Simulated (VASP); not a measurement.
Wanted: the native input for a VASP 6.6.1 run.

```
Task                   : single point
Functional             : PBEsol
Potentials or basis    : VASP PAW PBE potentials, release 64 (Mo_sv, S)
Cutoff                 : 520 eV
k mesh                 : 12 × 12 × 4
Occupations            : methfessel-paxton, width 0.167 eV
Spin                   : no spin polarisation
Dipole correction      : no
Further INCAR settings : ALGO = Normal; EDIFF = 1e-07; NBANDS = 35
```

The structure of MoS2 lies in POSCAR:

```
MoS2
1.0
    3.1146167611      0.0000000000      0.0000000000
   -1.5573083806      2.6973372381      0.0000000000
    0.0000000000      0.0000000000     13.4031303079
Mo S
2 4
Direct
    0.3333333333      0.6666666667      0.2500000000
    0.6666666667      0.3333333333      0.7500000000
    0.3333333333      0.6666666667      0.6259932117
    0.6666666667      0.3333333333      0.1259932117
    0.3333333333      0.6666666667      0.8740067883
    0.6666666667      0.3333333333      0.3740067883
```

One way to write it, as run:

INCAR

```
PREC = Accurate
ENCUT = 520
EDIFF = 1E-7
ISMEAR = 1
SIGMA = 0.167
LREAL = False
LASPH = True
NELM = 60
ALGO = Normal
ISIF = 2
LWAVE = False
LCHARG = True
GGA = PS
LELF = True
LVHAR = True
NBANDS = 35
```

KPOINTS

```
Automatic mesh
0
Gamma
  12 12 4
```

Potentials or basis: VASP PAW PBE potentials, release 64 (Mo_sv, S).

The run is started by

```bash
$ cat potpaw_PBE.64/Mo_sv/POTCAR potpaw_PBE.64/S/POTCAR > POTCAR
$ mpirun -np 1 vasp_std > vasp.out
```

It gave:

The pressure is -7.0 GPa and the largest force is 1.587 eV/Å. The band gap on the k mesh is 1.16 eV (least direct gap 1.97 eV).

Caveat: the stress differs along the axes, from -16 to -3 GPa; the PAW data sets were made with another functional, which shifts forces and pressure a little; this functional lacks dispersion, which binds layers or chains, so the pressure and a relaxed spacing across them are unreliable.

It took 5.4 min on 1 thread of Intel Xeon 8259CL, on a shared host, peak memory 0.31 GiB.
